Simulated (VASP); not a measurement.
A run of VASP 6.6.1 is set up as follows.

The input POSCAR:

```
MgH8Cl2O4
1.0
    5.7082670000      0.0000000000      0.0000000000
    0.0000000000      5.7082670000      0.0000000000
    0.0000000000      0.0000000000      5.7082670000
O H Mg Cl
4 8 1 2
Direct
    0.0428851699      0.7239675369      0.7547474566
    0.7033658377      0.5579626882      0.4223523532
    0.9084543523     -0.0105811449      0.2189456099
    0.7584788868      0.3706554021      0.9271640587
    0.0462837495      0.5582079465      0.7083410779
    0.1057588932      0.8095451737      0.6516338496
    0.7383151489      0.6369533871      0.5682635378
    0.5213316055      0.5721876710      0.4112281363
    1.0665408608      0.0748388259      0.1641654113
    0.8162197038      0.0451976055      0.3357060908
    0.6477622718      0.3401908145      0.7903449506
    0.7357749734      0.2463094316      1.0441522795
    0.8601384623      0.6582558244      0.1283401775
    0.2139178143      0.4358065241      0.1407257229
    0.4881341395     -0.0053080909      0.5441406297
```

File INCAR.step1:

```
SYSTEM = MgH8Cl2O4
  ALGO = Normal
  EDIFF = 1E-5
  ENCUT = 580
  GGA = PE
  GGA_COMPAT = .FALSE.
  ISMEAR = -1
  LASPH = .TRUE.
  LCHARG = .FALSE.
  LREAL = .FALSE.
  LWAVE = .TRUE.
  NBANDS = 37
  NELM = 120
  PREC = Accurate
  SIGMA = 0.05
```

INCAR.step2

```
SYSTEM = MgH8Cl2O4
  ALGO = Normal
  EDIFF = 1E-6
  ENCUT = 580
  GGA_COMPAT = .FALSE.
  ISIF = 2
  ISMEAR = -1
  ISTART = 1
  IVDW = 12
  LASPH = .TRUE.
  LCHARG = .TRUE.
  LELF = .TRUE.
  LMIXTAU = .TRUE.
  LREAL = .FALSE.
  LVHAR = .TRUE.
  LWAVE = .FALSE.
  METAGGA = R2SCAN
  NBANDS = 37
  NELM = 120
  PREC = Accurate
  SIGMA = 0.05
  VDW_A1 = 0.49484001
  VDW_A2 = 5.73083694
  VDW_S6 = 1.0
  VDW_S8 = 0.78981345
```

The input KPOINTS:

```
k-points
0
G
  1 1 1
  0 0 0
```

Potentials or basis: VASP PAW PBE potentials, release 64 (O, H, Mg, Cl).

Run with:

```sh
$ cat potpaw_PBE.64/O/POTCAR potpaw_PBE.64/H/POTCAR potpaw_PBE.64/Mg/POTCAR potpaw_PBE.64/Cl/POTCAR > POTCAR
$ cp INCAR.step1 INCAR
$ mpirun -np 1 vasp_gam > vasp.out
$ cp INCAR.step2 INCAR
$ mpirun -np 1 vasp_gam > vasp.out
```

Task: Predict the largest force.

Result: 10.862 eV/Å.

Task: What does it give for the pressure?

Result: 0.4 GPa.

Task: What does it give for the dispersion energy per atom?

Result: -0.032 eV.

Stress tensor (GPa, compression positive):
```
-3.19 -0.56 -2.59
-0.56  1.60 -2.79
-2.59 -2.79  2.68
```

Caveat: the k points lie up to 1.10 Å⁻¹ apart, too coarse for converged energies, forces and pressures; the PAW data sets were made with another functional, which shifts forces and pressure a little.

Run time: the r2SCAN+D3(BJ) single point behind this (15 atoms in its input) took 2.8 min (wall time) on one MPI rank of Intel Xeon 8481C. The host was shared with other jobs, which can slow a run.
